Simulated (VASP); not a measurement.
# InP (F-43m) in VASP: relaxation of cell and atoms with RPBE

Aim: the relaxation of cell and atoms of InP with RPBE.

Program: VASP 6.6.1. These are calculated values, not measurements. Logs are shortened: lines on timing, memory, paths and dates and some standing lists are left out, and cuts for length are marked.

### 1 The cell of the first run

The structure is cubic, space group F-43m (No. 216). The conventional cell has a = 5.904 Å, b = 5.904 Å, c = 5.904 Å, α = 90.00°, β = 90.00°, γ = 90.00°. Within 3.4 Å of In (site symmetry -43m) lie 4 P at 2.56 Å. P (site symmetry -43m) has 4 In at 2.56 Å within 3.4 Å.

### 2 Relaxation of cell and atoms, RPBE

Contents of INCAR:

```
SYSTEM = InP
PREC = Accurate
ENCUT = 500
EDIFF = 1E-7
ISMEAR = 0
SIGMA = 0.02
LREAL = .FALSE.
LASPH = .TRUE.
NELM = 120
ALGO = Normal
ISIF = 3
LWAVE = .FALSE.
LCHARG = .FALSE.
GGA = RP
IBRION = 2
NSW = 100
EDIFFG = -0.002
GGA_COMPAT = .FALSE.
NELMIN = 4
```

Contents of KPOINTS:

```
regular mesh
0
G
  8 8 8
  0 0 0
```

Contents of POSCAR:

```
InP
1.0
    0.0000000000      2.9519763900      2.9519763900
    2.9519763900      0.0000000000      2.9519763900
    2.9519763900      2.9519763900      0.0000000000
In P
1 1
Direct
    0.0000000000      0.0000000000      0.0000000000
    0.7500000000      0.7500000000      0.7500000000
```

Potentials or basis: VASP PAW PBE potentials, release 64 (In_d, P).

Command:

```
$ cat potpaw_PBE.64/In_d/POTCAR potpaw_PBE.64/P/POTCAR > POTCAR
$ mpirun -np 1 vasp_std > vasp.out
```

OUTCAR:

```text
SYSTEM = InP
   PREC = Accurate
   ENCUT = 500
   EDIFF = 1E-7
   ISMEAR = 0
   LREAL = .FALSE.
   LASPH = .TRUE.
   NELM = 120
   ISIF = 3
   GGA = RP
   IBRION = 2
   NSW = 100
   EDIFFG = -0.002
   NELMIN = 4

 ion  position               nearest neighbor table
   1  0.000  0.000  0.000-   2 2.56   2 2.56   2 2.56   2 2.56
   2  0.750  0.750  0.750-   1 2.56   1 2.56   1 2.56   1 2.56

  LATTYP: Found a face centered cubic cell.
 ALAT       =     5.9039527800

  Lattice vectors:

 A1 = (   0.0000000000,   2.9519763900,   2.9519763900)
 A2 = (   2.9519763900,   0.0000000000,   2.9519763900)
 A3 = (   2.9519763900,   2.9519763900,   0.0000000000)

Analysis of symmetry for initial positions (statically):
=====================================================================
 Subroutine PRICEL returns:
 Original cell was already a primitive cell.

 Routine SETGRP: Setting up the symmetry group for a
 face centered cubic supercell.

 Subroutine GETGRP returns: Found 24 space group operations
 (whereof 24 operations were pure point group operations)
 out of a pool of 48 trial point group operations.

The static configuration has the point symmetry T_d .

Analysis of symmetry for dynamics (positions and initial velocities):
=====================================================================
 Subroutine PRICEL returns:
 Original cell was already a primitive cell.

 Routine SETGRP: Setting up the symmetry group for a
 face centered cubic supercell.

 Subroutine GETGRP returns: Found 24 space group operations
 (whereof 24 operations were pure point group operations)
 out of a pool of 48 trial point group operations.

The dynamic configuration has the point symmetry T_d .

 Subroutine INISYM returns: Found 24 space group operations
 (whereof 24 operations are pure point group operations),
 and found     1 'primitive' translations

----------------------------------------------------------------------------------------

                                     Primitive cell

  volume of cell :      51.4480

  direct lattice vectors                    reciprocal lattice vectors
     0.000000000  2.951976390  2.951976390    -0.169378048  0.169378048  0.169378048
     2.951976390  0.000000000  2.951976390     0.169378048 -0.169378048  0.169378048
     2.951976390  2.951976390  0.000000000     0.169378048  0.169378048 -0.169378048

  length of vectors
     4.174725047  4.174725047  4.174725047     0.293371386  0.293371386  0.293371386

  position of ions in fractional coordinates (direct lattice)
     0.000000000  0.000000000  0.000000000
     0.750000000  0.750000000  0.750000000

  ion indices of the primitive-cell ions
   primitive index   ion index
                 1           1
                 2           2

----------------------------------------------------------------------------------------

 KPOINTS: regular mesh

Automatic generation of k-mesh.
 Grid dimensions read from file:
 generate k-points for:    8    8    8

 Generating k-lattice:

  Cartesian coordinates                     Fractional coordinates (reciprocal lattice)
    -0.021172256  0.021172256  0.021172256     0.125000000  0.000000000  0.000000000
     0.021172256 -0.021172256  0.021172256     0.000000000  0.125000000  0.000000000
     0.021172256  0.021172256 -0.021172256     0.000000000  0.000000000  0.125000000

  Length of vectors
     0.036671423  0.036671423  0.036671423

  Shift w.r.t. Gamma in fractional coordinates (k-lattice)
     0.000000000  0.000000000  0.000000000

 Subroutine IBZKPT returns following result:
 ===========================================

 Found     29 irreducible k-points:

 Following reciprocal coordinates:
            Coordinates               Weight
  0.000000  0.000000  0.000000      1.000000
  0.125000  0.000000  0.000000      8.000000
  0.250000  0.000000  0.000000      8.000000
  0.375000  0.000000  0.000000      8.000000
  0.500000  0.000000  0.000000      4.000000
  0.125000  0.125000  0.000000      6.000000
[... 16 lines left out ...]
  0.500000  0.250000  0.125000     48.000000
 -0.375000  0.250000  0.125000     24.000000
 [... further k-points ...]
   k-points           NKPTS =     29   k-points in BZ     NKDIM =     29   number of bands    NBANDS=     13
   number of dos      NEDOS =    301   number of ions     NIONS =      2
   total plane-waves  NPLWV =  27000
   dimension x,y,z NGX =    30 NGY =   30 NGZ =   30
   dimension x,y,z NGXF=    60 NGYF=   60 NGZF=   60
   ions per type =               1   1
   NGX,Y,Z   is equivalent  to a cutoff of  11.95, 11.95, 11.95 a.u.
   NGXF,Y,Z  is equivalent  to a cutoff of  23.89, 23.89, 23.89 a.u.
 SYSTEM =  InP
   PREC   = accura    normal or accurate (medium, high low for compatibility)
   ISTART =      0    job   : 0-new  1-cont  2-samecut
   ICHARG =      2    charge: 1-file 2-atom 10-const
   ISPIN  =      1    spin polarized calculation?
   LNONCOLLINEAR =      F non collinear calculations
   LSORBIT =      F    spin-orbit coupling
   LASPH  =      T    aspherical Exc in radial PAW
   ENCUT  =  500.0 eV  36.75 Ry    6.06 a.u.   7.61  7.61  7.61*2*pi/ulx,y,z
   NELM   =    120;   NELMIN=  4; NELMDL= -5     # of ELM steps
   EDIFF  = 0.1E-06   stopping-criterion for ELM
   LREAL  =      F    real-space projection
   EDIFFG = -.2E-02   stopping-criterion for IOM
   NSW    =    100    number of steps for IOM
   IBRION =      2    ionic relax: 0-MD 1-quasi-New 2-CG
   NFREE  =      1    steps in history (QN), initial steepest desc. (CG)
   ISIF   =      3    stress and relaxation
   ISYM   =      2    0-nonsym 1-usesym 2-fastsym
   POTIM  = 0.5000    time-step for ionic-motion
   TEBEG  =    0.0;   TEEND  =   0.0 temperature during run
   PSTRESS=    0.0 pullay stress
   NELECT =      18.0000    total number of electrons
   NUPDOWN=      -1.0000    fix difference up-down
   EMIN   =  10.00;   EMAX   =-10.00  energy-range for DOS
   EFERMI =   0.00;   METHOD = LEGACY
   ISMEAR =     0;   SIGMA  =   0.02  broadening in eV -4-tet -1-fermi 0-gaus
   EFERMI_NEDOS =   21; number of points for ismear=-14 and -15
   IALGO  =     38    algorithm
   IMIX   =      4    mixing-type and parameters
     AMIX     =   0.40;   BMIX     =  1.00
     AMIX_MAG =   1.60;   BMIX_MAG =  1.00
  volume/ion in A,a.u.               =      25.72       173.59
  Fermi-wavevector in a.u.,A,eV,Ry     =   1.153567  2.179925 18.105499  1.330717
  Thomas-Fermi vector in A             =   2.290210
   LORBIT       =      0    0 simple, 1 ext, 2 COOP (PROOUT), +10 PAW based schemes
   GGA     = RP    functional components
   LHFCALC =     F    Hartree Fock is set to
   AEXX    =    0.0000 exact exchange contribution
   IVDW    =     0    specifies the selected vdW correction
   LEPSILON=     F    determine dielectric tensor
   LRPA    =     F    only Hartree local field effects (RPA)
 conjugate gradient relaxation of ions
 non-spin polarized calculation
 Gauss-broadening in eV      SIGMA  =   0.02
  energy-cutoff  :      500.00
  volume of cell :       51.45
 maximum number of plane-waves:      1323
   NGX = 15   NGY = 15   NGZ = 15

--------------------------------------- Ionic step        1  -------------------------------------------

 number of electron      17.9999997 magnetization

 Free energy of the ion-electron system (eV)
  ---------------------------------------------------
  ext. energy  EPLUGINS =         0.00000000
  ---------------------------------------------------
  free energy    TOTEN  =        -7.72252500 eV

  energy without entropy =       -7.72252500  energy(sigma->0) =       -7.72252500

------------------------ aborting loop because EDIFF is reached ----------------------------------------

  FORCE on cell =-STRESS in cart. coord.  units (eV):
  Direction    XX          YY          ZZ          XY          YZ          ZX
  --------------------------------------------------------------------------------------
  -------------------------------------------------------------------------------------
  Total        1.1195198      1.1195198      1.1195198      0.0000000      0.0000000      0.0000000
  in kB       34.8637188     34.8637188     34.8637188      0.0000000      0.0000000      0.0000000
  external PRESSURE =      34.8637188 kB  Pullay stress =       0.0000000 kB

 VOLUME and BASIS-vectors are now :
 -----------------------------------------------------------------------------
  energy-cutoff  :      500.00
  volume of cell :       51.45
      direct lattice vectors                 reciprocal lattice vectors
     0.000000000  2.951976390  2.951976390    -0.169378048  0.169378048  0.169378048
     2.951976390  0.000000000  2.951976390     0.169378048 -0.169378048  0.169378048
     2.951976390  2.951976390  0.000000000     0.169378048  0.169378048 -0.169378048
[... 37 lines left out ...]
 POSITION                                       TOTAL-FORCE (eV/Angst)
 -----------------------------------------------------------------------------------
      0.00000      3.03169      3.03169         0.000000      0.000000      0.000000
      4.54754      4.54754      4.54754        -0.000000     -0.000000     -0.000000
 -----------------------------------------------------------------------------------
    total drift:                                0.000000      0.000000      0.000000

  FREE ENERGIE OF THE ION-ELECTRON SYSTEM (eV)
  ---------------------------------------------------
  free  energy   TOTEN  =        -7.7481406507 eV

  energy  without entropy=       -7.7481406507  energy(sigma->0) =       -7.74814065

--------------------------------------- Ionic step        3  -------------------------------------------

 number of electron      17.9999994 magnetization

 Free energy of the ion-electron system (eV)
  ---------------------------------------------------
  ext. energy  EPLUGINS =         0.00000000
  ---------------------------------------------------
  free energy    TOTEN  =        -7.75318274 eV

  energy without entropy =       -7.75318274  energy(sigma->0) =       -7.75318274

 E-fermi :   4.6083     XC(G=0):  -8.7535

 val. band max:        4.4761286091   @ k =   0.0000   0.0000   0.0000
 cond. band min:       4.8930466001   @ k =   0.0000   0.0000   0.0000
 fundamental gap:      0.4169179910
 Fermi energy:         4.6082608435

 k-point     1 :       0.0000    0.0000    0.0000
  band No.  band energies     occupation
      1      -9.5989      2.00000
      2      -9.5989      2.00000
      3      -9.5989      2.00000
      4      -9.4842      2.00000
      5      -9.4842      2.00000
      6      -6.5034      2.00000
      7       4.4761      2.00000
      8       4.4761      2.00000
      9       4.4761      2.00000
     10       4.8930      0.00000
     11       8.6072      0.00000
     12       8.6072      0.00000
     13       8.6072      0.00000

 k-point     2 :       0.1250    0.0000    0.0000
  band No.  band energies     occupation
      1      -9.6119      2.00000
      2      -9.5932      2.00000
      3      -9.5932      2.00000
      4      -9.4840      2.00000
      5      -9.4840      2.00000
      6      -6.3472      2.00000
      7       2.9588      2.00000
      8       4.3154      2.00000
      9       4.3154      2.00000
     10       5.9127      0.00000
     11       8.7271      0.00000
[... 339 lines left out ...]
 k-point    24 :      -0.3750    0.2500    0.1250
  band No.  band energies     occupation
      1      -9.6956      2.00000
      2      -9.5618      2.00000
      3      -9.5471      2.00000
      4      -9.4872      2.00000
      5      -9.4740      2.00000
      6      -4.7620      2.00000
      7      -0.6787      2.00000
      8       2.0803      2.00000
      9       3.0460      2.00000
     10       7.4789      0.00000
     11       8.7936      0.00000
     12      10.2400      0.00000
     13      11.5569      0.00000

 [... further k-points ...]
[... 5 lines left out ...]
  --------------------------------------------------------------------------------------
  -------------------------------------------------------------------------------------
  Total        0.0026846      0.0026846      0.0026846      0.0000000      0.0000000      0.0000000
  in kB        0.0790377      0.0790377      0.0790377      0.0000000      0.0000000      0.0000000
  external PRESSURE =       0.0790377 kB  Pullay stress =       0.0000000 kB

 VOLUME and BASIS-vectors are now :
 -----------------------------------------------------------------------------
  energy-cutoff  :      500.00
  volume of cell :       54.42
      direct lattice vectors                 reciprocal lattice vectors
     0.000000000  3.007746459  3.007746459    -0.166237416  0.166237416  0.166237416
     3.007746459  0.000000000  3.007746459     0.166237416 -0.166237416  0.166237416
     3.007746459  3.007746459 -0.000000000     0.166237416  0.166237416 -0.166237416

 POSITION                                       TOTAL-FORCE (eV/Angst)
 -----------------------------------------------------------------------------------
      0.00000      0.00000      0.00000         0.000000      0.000000     -0.000000
      4.51162      4.51162      4.51162        -0.000000     -0.000000      0.000000
 -----------------------------------------------------------------------------------
    total drift:                                0.000000      0.000000      0.000000

  FREE ENERGIE OF THE ION-ELECTRON SYSTEM (eV)
  ---------------------------------------------------
  free  energy   TOTEN  =        -7.7531827376 eV

  energy  without entropy=       -7.7531827376  energy(sigma->0) =       -7.75318274

 reached required accuracy - stopping structural energy minimisation
```

Run time: 91 s. Hardware: 1 thread of Intel Xeon 8481C, shared host; peak memory 0.18 GiB.

What came out:

```yaml
Free_energy: -7.7532 eV
Relaxed_volume: 27.21 Å³/atom
Relaxed_cell: a = 4.254 Å, b = 4.254 Å, c = 4.254 Å, α = 60.00°, β = 60.00°, γ = 60.00°
Space_group_after_relaxing_to_0.1_Å: F-43m (No. 216)
Energy_gained_by_relaxing: 15.3 meV/atom
Ionic_steps: 3
Pressure_after_relaxing: 0.0 GPa
Band_gap_on_the_k_mesh: 0.42 eV
```

The path:
| step | energy change (eV) | largest force (eV/Å) | pressure (GPa) | volume (Å³) |
| --- | --- | --- | --- | --- |
| 1 | 0.0000 | 0.0000 | 3.49 | 51.45 |
| 2 | -0.0256 | 0.0000 | -1.21 | 55.73 |
| 3 | -0.0307 | 0.0000 | 0.01 | 54.42 |

Final structure:
```
CELL_PARAMETERS angstrom
0.00000 3.00775 3.00775
3.00775 0.00000 3.00775
3.00775 3.00775 0.00000
ATOMIC_POSITIONS crystal
In 0.00000 0.00000 0.00000
P 0.75000 0.75000 0.75000
```

Caveat: semilocal functionals underestimate gaps, and a narrow one can read as zero; the PAW data sets were made with another functional, which shifts forces and pressure a little; spin-orbit coupling is left out, which moves the levels of the heavy elements.
